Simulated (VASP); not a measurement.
A run of VASP 6.6.1:

INCAR

```
SYSTEM = CrSeO
PREC = Accurate
ENCUT = 520
EDIFF = 1E-6
ISMEAR = 0
SIGMA = 0.5
LREAL = .FALSE.
LASPH = .TRUE.
NELM = 120
ALGO = Normal
ISIF = 2
LWAVE = .FALSE.
LCHARG = .FALSE.
LDIPOL = .TRUE.
IDIPOL = 3
DIPOL = 0.5 0.5 0.308
GGA = PE
NBANDS = 19
GGA_COMPAT = .FALSE.
NELMDL = -8
```

File KPOINTS:

```
Automatic mesh
0
G
  6 6 1
  0 0 0
```

File POSCAR:

```
CrSeO
1.0
    3.0216951281      0.0000000000      0.0000000000
   -1.5108475640      2.6168647435      0.0000000000
    0.0000000000      0.0000000000     29.2326615688
Cr O Se
1 1 1
Direct
    0.0000000000      0.0000000000      0.3193333038
    0.3333333333      0.6666666667      0.3447612051
    0.6666666667      0.3333333333      0.2595299081
```

Potentials or basis: VASP PAW PBE potentials, release 64 (Cr_pv, O, Se).

The run is started by

```console
$ cat potpaw_PBE.64/Cr_pv/POTCAR potpaw_PBE.64/O/POTCAR potpaw_PBE.64/Se/POTCAR > POTCAR
$ mpirun -np 1 vasp_std > vasp.out
```

Hardware: 1 thread of Intel(R) Xeon(R) Processor (Emerald Rapids), with other jobs on the host.

How long does it take, and how much memory?

Run time: 2.8 min on 1 thread of Intel(R) Xeon(R) Processor (Emerald Rapids), on a shared host, peak memory 0.36 GiB. Counts: scf iterations 28, k points 7.
